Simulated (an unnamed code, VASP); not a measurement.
## One calculation of Ru, two programs

```
Ru
1.0
     2.70337    0.00000    0.00000
    -1.35169    2.34119    0.00000
     0.00000    0.00000    4.26408
Ru
2
Direct
  0.33333 0.66667 0.25000
  0.66667 0.33333 0.75000
```

Alike in both runs: functional r2SCAN; k mesh 19 × 19 × 10; occupations fermi-dirac, width 0.08 eV; no spin polarisation.

The unnamed code relaxed the structure, and its values are those at the end. VASP's run is a single point on that final structure, the one shown.

```csv
,VASP,unnamed code
version,VASP 6.6.1,unnamed code
potentials or method,"VASP PAW PBE potentials, release 64 (Ru_pv)","PAW with the unnamed code's default frozen-core files, scalar-relativistic"
plane-wave cutoff (eV),520,500
valence electrons in the cell,28,32
```

```csv
,VASP,unnamed code,unnamed code less VASP
pressure (GPa),1.5,0.0,-1.54
```

VASP's potentials were made for PBE, not for r2SCAN. VASP's potentials hold 28 valence electrons a cell and the unnamed code's 32, so a difference there can come from the potentials and not from the codes.

Cost of the runs:

|  | unnamed code | VASP |
| --- | --- | --- |
| wall time | 37 s | not given |
| run on | 2 threads | 1 core |
| processor | Arm Neoverse V2 | Intel Xeon 6975P-C (Granite Rapids) |
| launch command | `dft run input.yaml --threads 2 --pin off --max-ram 4096MiB --backend cpu --events-out ev --progress --plain --runs-dir out` | `mpirun -np 1 vasp_std > vasp.out` |

Each run was timed once on a host shared with other jobs, which can slow it. The unnamed code's time covers its whole relaxation, of 6 steps. The unnamed code was a development build.
